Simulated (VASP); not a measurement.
# H2W8Se16S in VASP: single point with PBE+D3(BJ)

Aim: the single point of H2W8Se16S with PBE+D3(BJ).

Everything below comes from runs of VASP 6.6.1. Logs are shortened: lines on timing, memory, paths and dates and some standing lists are left out, and cuts for length are marked.

## (1) The cell of the first run

The cell holds a slab with vacuum, 27 atoms: a = 6.558 Å, b = 6.558 Å, c = 27.763 Å, α = 90.00°, β = 90.00°, γ = 120.00°.

## (2) Single point, PBE+D3(BJ)

File INCAR:

```
SYSTEM = H2W8Se16S
PREC = Accurate
ENCUT = 400
EDIFF = 1E-6
ISMEAR = 0
SIGMA = 0.05
LREAL = .FALSE.
LASPH = .TRUE.
NELM = 120
ALGO = Normal
ISIF = 2
LWAVE = .FALSE.
LCHARG = .FALSE.
LDIPOL = .TRUE.
IDIPOL = 3
DIPOL = 0.5 0.5 0.496
GGA = PE
IVDW = 12
NBANDS = 127
GGA_COMPAT = .FALSE.
NELMDL = -8
```

File KPOINTS:

```
regular mesh
0
G
  3 3 1
  0 0 0
```

File POSCAR:

```
H2W8Se16S
1.0
    6.5580552421      0.0000000000      0.0000000000
   -3.2790276211      5.6794424391      0.0000000000
    0.0000000000      0.0000000000     27.7630513342
Se W S H
16 8 1 2
Direct
    0.1666666667      0.3333333333      0.2881527648
    0.1666666667      0.8333333333      0.2881527648
    0.6666666667      0.3333333333      0.2881527648
    0.6666666667      0.8333333333      0.2881527648
    0.1666666667      0.3333333333      0.4094918995
    0.1666666667      0.8333333333      0.4094918995
    0.6666666667      0.3333333333      0.4094918995
    0.6666666667      0.8333333333      0.4094918995
    0.3333578104      0.1660129448      0.5184819637
    0.3336212086      0.6660717660      0.5186782770
    0.8338793677      0.1659289028      0.5186410462
    0.8338075664      0.6664711436      0.5186270819
    0.3344115630      0.1664365065      0.6401433784
    0.3334773302      0.6660700157      0.6402299960
    0.8333026849      0.1665142178      0.6398923157
    0.8332982842      0.6652477024      0.6398960792
    0.3333333333      0.1666666667      0.3488223321
    0.3333333333      0.6666666667      0.3488223321
    0.8333333333      0.1666666667      0.3488223321
    0.8333333333      0.6666666667      0.3488223321
    0.1674667711      0.3327204167      0.5793908315
    0.1673998984      0.8332847330      0.5793895432
    0.6664286623      0.3325138559      0.5791236384
    0.6667036341      0.8325917604      0.5793906341
    0.0381811873      0.0083870455      0.7647088924
   -0.0643310778     -0.1997081103      0.7408899588
   -0.0727713093      0.0897268383      0.7360471475
```

Potentials or basis: VASP PAW PBE potentials, release 64 (Se, W_sv, S, H).

On the command line:

```
$ cat potpaw_PBE.64/Se/POTCAR potpaw_PBE.64/W_sv/POTCAR potpaw_PBE.64/S/POTCAR potpaw_PBE.64/H/POTCAR > POTCAR
$ mpirun -np 1 vasp_std > vasp.out
```

OUTCAR:

```text
SYSTEM = H2W8Se16S
   PREC = Accurate
   ENCUT = 400
   EDIFF = 1E-6
   ISMEAR = 0
   LREAL = .FALSE.
   LASPH = .TRUE.
   NELM = 120
   ISIF = 2
   GGA = PE
   IVDW = 12
   NELMDL = -8
 IVDW          = 12

 ion  position               nearest neighbor table
   1  0.167  0.333  0.288-  17 2.53  19 2.53  18 2.53
   2  0.167  0.833  0.288-  18 2.53  20 2.53  17 2.53
   3  0.667  0.333  0.288-  19 2.53  17 2.53  20 2.53
   4  0.667  0.833  0.288-  20 2.53  18 2.53  19 2.53
   5  0.167  0.333  0.409-  17 2.53  19 2.53  18 2.53
   6  0.167  0.833  0.409-  18 2.53  20 2.53  17 2.53
[... 8 lines left out ...]
  15  0.833  0.167  0.640-  24 2.53  23 2.53  21 2.53
  16  0.833  0.665  0.640-  23 2.53  24 2.53  22 2.53
  17  0.333  0.167  0.349-   1 2.53   3 2.53   2 2.53   5 2.53   7 2.53   6 2.53  20 3.28  20 3.28
                            19 3.28  19 3.28  18 3.28  18 3.28
  18  0.333  0.667  0.349-   2 2.53   4 2.53   1 2.53   6 2.53   8 2.53   5 2.53  19 3.28  19 3.28
                            20 3.28  20 3.28  17 3.28  17 3.28
  19  0.833  0.167  0.349-   3 2.53   1 2.53   4 2.53   7 2.53   5 2.53   8 2.53  18 3.28  18 3.28
                            17 3.28  17 3.28  20 3.28  20 3.28
  20  0.833  0.667  0.349-   4 2.53   2 2.53   3 2.53   8 2.53   6 2.53   7 2.53  17 3.28  17 3.28
                            18 3.28  18 3.28  19 3.28  19 3.28
  21  0.167  0.333  0.579-  15 2.53  10 2.53  13 2.54   9 2.54  11 2.54  14 2.54  23 3.27  22 3.28
                            24 3.28  24 3.28  22 3.28  23 3.29
  22  0.167  0.833  0.579-  16 2.53  13 2.53  10 2.54   9 2.54  12 2.54  14 2.54  23 3.27  21 3.28
                            24 3.28  24 3.28  21 3.28  23 3.28
  23  0.666  0.333  0.579-   9 2.53  16 2.53  12 2.53  11 2.53  15 2.53  13 2.53  21 3.27  22 3.27
                            24 3.28  24 3.28  22 3.28  21 3.29
  24  0.667  0.833  0.579-  15 2.53  16 2.53  10 2.53  12 2.54  11 2.54  14 2.54  21 3.28  22 3.28
                            23 3.28  23 3.28  22 3.28  21 3.28
  25  0.038  0.008  0.765-  26 1.35  27 1.35
  26  0.936  0.800  0.741-  25 1.35
  27  0.927  0.090  0.736-  25 1.35

  LATTYP: Found a hexagonal cell.
 ALAT       =     6.5580552421
 C/A-ratio  =     4.2334274887

  Lattice vectors:

 A1 = (   6.5580552421,   0.0000000000,   0.0000000000)
 A2 = (  -3.2790276211,   5.6794424391,   0.0000000000)
 A3 = (   0.0000000000,   0.0000000000,  27.7630513342)

Analysis of symmetry for initial positions (statically):
=====================================================================
 Subroutine PRICEL returns:
 Original cell was already a primitive cell.

 Routine SETGRP: Setting up the symmetry group for a
 hexagonal supercell.

 Subroutine GETGRP returns: Found  1 space group operations
 (whereof  1 operations were pure point group operations)
 out of a pool of 24 trial point group operations.

The static configuration has the point symmetry C_1 .

Analysis of symmetry for dynamics (positions and initial velocities):
=====================================================================
 Subroutine PRICEL returns:
 Original cell was already a primitive cell.

 Routine SETGRP: Setting up the symmetry group for a
 hexagonal supercell.

 Subroutine GETGRP returns: Found  1 space group operations
 (whereof  1 operations were pure point group operations)
 out of a pool of 24 trial point group operations.

The dynamic configuration has the point symmetry C_1 .

 Subroutine INISYM returns: Found  1 space group operations
 (whereof  1 operations are pure point group operations),
 and found     1 'primitive' translations

----------------------------------------------------------------------------------------

                                     Primitive cell

  volume of cell :    1034.0653

  direct lattice vectors                    reciprocal lattice vectors
     6.558055242  0.000000000  0.000000000     0.152484229  0.088036811  0.000000000
    -3.279027621  5.679442439  0.000000000     0.000000000  0.176073622  0.000000000
     0.000000000  0.000000000 27.763051334     0.000000000  0.000000000  0.036019096

  length of vectors
     6.558055242  6.558055242 27.763051334     0.176073622  0.176073622  0.036019096

  position of ions in fractional coordinates (direct lattice)
     0.166666667  0.333333333  0.288152765
     0.166666667  0.833333333  0.288152765
     0.666666667  0.333333333  0.288152765
[... 64 lines left out ...]

  Cartesian coordinates                     Fractional coordinates (reciprocal lattice)
     0.050828076  0.029345604  0.000000000     0.333333333  0.000000000  0.000000000
     0.000000000  0.058691207  0.000000000     0.000000000  0.333333333  0.000000000
     0.000000000  0.000000000  0.036019096     0.000000000  0.000000000  1.000000000

  Length of vectors
     0.058691207  0.058691207  0.036019096

  Shift w.r.t. Gamma in fractional coordinates (k-lattice)
     0.000000000  0.000000000  0.000000000

 Subroutine IBZKPT returns following result:
 ===========================================

 Found      5 irreducible k-points:

 Following reciprocal coordinates:
            Coordinates               Weight
  0.000000  0.000000  0.000000      1.000000
  0.333333  0.000000  0.000000      2.000000
  0.000000  0.333333  0.000000      2.000000
 -0.333333  0.333333  0.000000      2.000000
  0.333333  0.333333  0.000000      2.000000
   k-points           NKPTS =      5   k-points in BZ     NKDIM =      5   number of bands    NBANDS=    127
   number of dos      NEDOS =    301   number of ions     NIONS =     27
   total plane-waves  NPLWV = 442368
   dimension x,y,z NGX =    48 NGY =   48 NGZ =  192
   dimension x,y,z NGXF=    96 NGYF=   96 NGZF=  384
   ions per type =              16   8   1   2
   NGX,Y,Z   is equivalent  to a cutoff of  12.17, 12.17, 11.50 a.u.
   NGXF,Y,Z  is equivalent  to a cutoff of  24.34, 24.34, 22.99 a.u.
 SYSTEM =  H2W8Se16S
   PREC   = accura    normal or accurate (medium, high low for compatibility)
   ISTART =      0    job   : 0-new  1-cont  2-samecut
   ICHARG =      2    charge: 1-file 2-atom 10-const
   ISPIN  =      1    spin polarized calculation?
   LNONCOLLINEAR =      F non collinear calculations
   LSORBIT =      F    spin-orbit coupling
   LASPH  =      T    aspherical Exc in radial PAW
   ENCUT  =  400.0 eV  29.40 Ry    5.42 a.u.  10.69 10.69 45.27*2*pi/ulx,y,z
   NELM   =    120;   NELMIN=  2; NELMDL= -8     # of ELM steps
   EDIFF  = 0.1E-05   stopping-criterion for ELM
   LREAL  =      F    real-space projection
   EDIFFG = 0.1E-04   stopping-criterion for IOM
   NSW    =      0    number of steps for IOM
   IBRION =     -1    ionic relax: 0-MD 1-quasi-New 2-CG
   NFREE  =      0    steps in history (QN), initial steepest desc. (CG)
   ISIF   =      2    stress and relaxation
   ISYM   =      2    0-nonsym 1-usesym 2-fastsym
   POTIM  = 0.5000    time-step for ionic-motion
   TEBEG  =    0.0;   TEEND  =   0.0 temperature during run
   PSTRESS=    0.0 pullay stress
   NELECT =     216.0000    total number of electrons
   NUPDOWN=      -1.0000    fix difference up-down
   EMIN   =  10.00;   EMAX   =-10.00  energy-range for DOS
   EFERMI =   0.00;   METHOD = LEGACY
   ISMEAR =     0;   SIGMA  =   0.05  broadening in eV -4-tet -1-fermi 0-gaus
   EFERMI_NEDOS =   21; number of points for ismear=-14 and -15
   IALGO  =     38    algorithm
   IMIX   =      4    mixing-type and parameters
     AMIX     =   0.40;   BMIX     =  1.00
     AMIX_MAG =   1.60;   BMIX_MAG =  1.00
  volume/ion in A,a.u.               =      38.30       258.45
  Fermi-wavevector in a.u.,A,eV,Ry     =   0.971352  1.835590 12.837440  0.943525
  Thomas-Fermi vector in A             =   2.101562
   LORBIT       =      0    0 simple, 1 ext, 2 COOP (PROOUT), +10 PAW based schemes
   GGA     = PE    functional components
   LHFCALC =     F    Hartree Fock is set to
   AEXX    =    0.0000 exact exchange contribution
   IVDW    =    12    specifies the selected vdW correction
   LEPSILON=     F    determine dielectric tensor
   LRPA    =     F    only Hartree local field effects (RPA)
 non-spin polarized calculation
 Gauss-broadening in eV      SIGMA  =   0.05
  energy-cutoff  :      400.00
  volume of cell :     1034.07
 maximum number of plane-waves:     18883
 NGX is ok and might be reduce to    48
   NGX = 21   NGY = 21   NGZ = 91

 dipolmoment           0.000000      0.000000     -0.004229 electrons x Angstroem

 number of electron     215.9999978 magnetization

 dipolmoment           0.000000      0.000000      0.126006 electrons x Angstroem

 Free energy of the ion-electron system (eV)
  ---------------------------------------------------
  ext. energy  EPLUGINS =         0.00000000
  ---------------------------------------------------
  free energy    TOTEN  =      -183.76888595 eV

  energy without entropy =     -183.76888595  energy(sigma->0) =     -183.76888595

 E-fermi :   0.8109     XC(G=0):  -5.8332

 val. band max:        0.3533449871   @ k =   0.0000   0.0000   0.0000
 cond. band min:       1.6272212201   @ k =   0.3333   0.3333   0.0000
 fundamental gap:      1.2738762331
 Fermi energy:         0.8109008550

 k-point     1 :       0.0000    0.0000    0.0000
  band No.  band energies     occupation
      1     -73.8174      2.00000
      2     -73.8124      2.00000
      3     -73.8068      2.00000
      4     -73.8026      2.00000
      5     -73.8017      2.00000
      6     -73.8017      2.00000
[... 604 lines left out ...]
    119       2.6158      0.00000
    120       2.6189      0.00000
 [bands above 120 left out]

------------------------ aborting loop because EDIFF is reached ----------------------------------------

 vacuum level on the upper side and lower side of the slab       (xc-potential included)         0.130        -0.465

 Edisp (eV)   -9.98233

 E8    (eV) :    -4.5531

  FORCE on cell =-STRESS in cart. coord.  units (eV):
  Direction    XX          YY          ZZ          XY          YZ          ZX
  --------------------------------------------------------------------------------------
  -------------------------------------------------------------------------------------
  Total       1.31992     1.29384     1.27625     0.01802    -0.00074    -0.06588
  in kB       2.04508     2.00467     1.97742     0.02793    -0.00115    -0.10207
  external pressure =        2.01 kB  Pullay stress =        0.00 kB

 VOLUME and BASIS-vectors are now :
 -----------------------------------------------------------------------------
  energy-cutoff  :      400.00
  volume of cell :     1034.07
      direct lattice vectors                 reciprocal lattice vectors
     6.558055242  0.000000000  0.000000000     0.152484229  0.088036811  0.000000000
    -3.279027621  5.679442439  0.000000000     0.000000000  0.176073622  0.000000000
     0.000000000  0.000000000 27.763051334     0.000000000  0.000000000  0.036019096

 POSITION                                       TOTAL-FORCE (eV/Angst)
 -----------------------------------------------------------------------------------
      0.00000      1.89315      8.00000        -0.000053      0.000047     -0.081023
     -1.63951      4.73287      8.00000        -0.000091      0.000109     -0.081047
      3.27903      1.89315      8.00000        -0.000119      0.000052     -0.080804
      1.63951      4.73287      8.00000        -0.000092      0.000063     -0.080917
      0.00000      1.89315     11.36874        -0.000139      0.000852      0.068746
     -1.63951      4.73287     11.36874         0.001329     -0.001590      0.068747
[... 19 lines left out ...]
      3.51199      4.54521     20.56937         0.002177      0.066904      0.040229
      5.78660      0.50960     20.43491         0.047909     -0.016397      0.042917
 -----------------------------------------------------------------------------------
    total drift:                                0.000255     -0.000456     -0.000219

  FREE ENERGIE OF THE ION-ELECTRON SYSTEM (eV)
  ---------------------------------------------------
  free  energy   TOTEN  =      -193.7512206282 eV

  energy  without entropy=     -193.7512206282  energy(sigma->0) =     -193.75122063

 vacuum level on the upper side and lower side of the slab         5.746         5.141
```

Run time: 29 min. Hardware: 1 thread of Intel Xeon Platinum 8375C at 2.90GHz (Ice Lake), shared host; peak memory 1.1 GiB.

What came out:

- Free energy: -193.7512 eV
- Largest force: 0.110 eV/Å
- Band gap on the k mesh: 1.27 eV (least direct gap 1.35 eV)
- Dispersion energy per atom: -0.370 eV

Forces in eV/Å, atoms in the order of the input:
```
Se   0.000  0.000 -0.081
Se   0.000  0.000 -0.081
Se   0.000  0.000 -0.081
Se   0.000  0.000 -0.081
Se   0.000  0.001  0.069
Se   0.001 -0.002  0.069
Se   0.001  0.000  0.072
Se   0.000 -0.001  0.070
Se  -0.001 -0.005 -0.045
Se  -0.003  0.002 -0.046
Se   0.001 -0.001 -0.046
Se   0.003  0.003 -0.047
Se  -0.002  0.002  0.051
Se   0.003 -0.001  0.047
Se   0.000  0.001  0.048
Se  -0.002 -0.001  0.047
W    0.000 -0.001  0.009
W    0.000  0.000  0.007
W    0.001 -0.001  0.008
W    0.000  0.000  0.008
W   -0.001  0.000  0.002
W    0.000 -0.001 -0.003
W    0.001  0.000  0.004
W    0.000  0.000  0.002
S   -0.052 -0.048 -0.084
H    0.002  0.067  0.040
H    0.048 -0.016  0.043
```

Levels at points of the mesh, in eV from the valence-band top:
```
           k point  band 104  band 105  band 106  band 107  band 108  band 109  band 110  band 111  band 112  band 113
(0.00, 0.00, 0.00)     -0.95     -0.94     -0.94     -0.69      0.00      2.34      2.35      2.35      2.37      2.37
```

Caveat: spin-orbit coupling is left out, which moves the levels of the heavy elements.
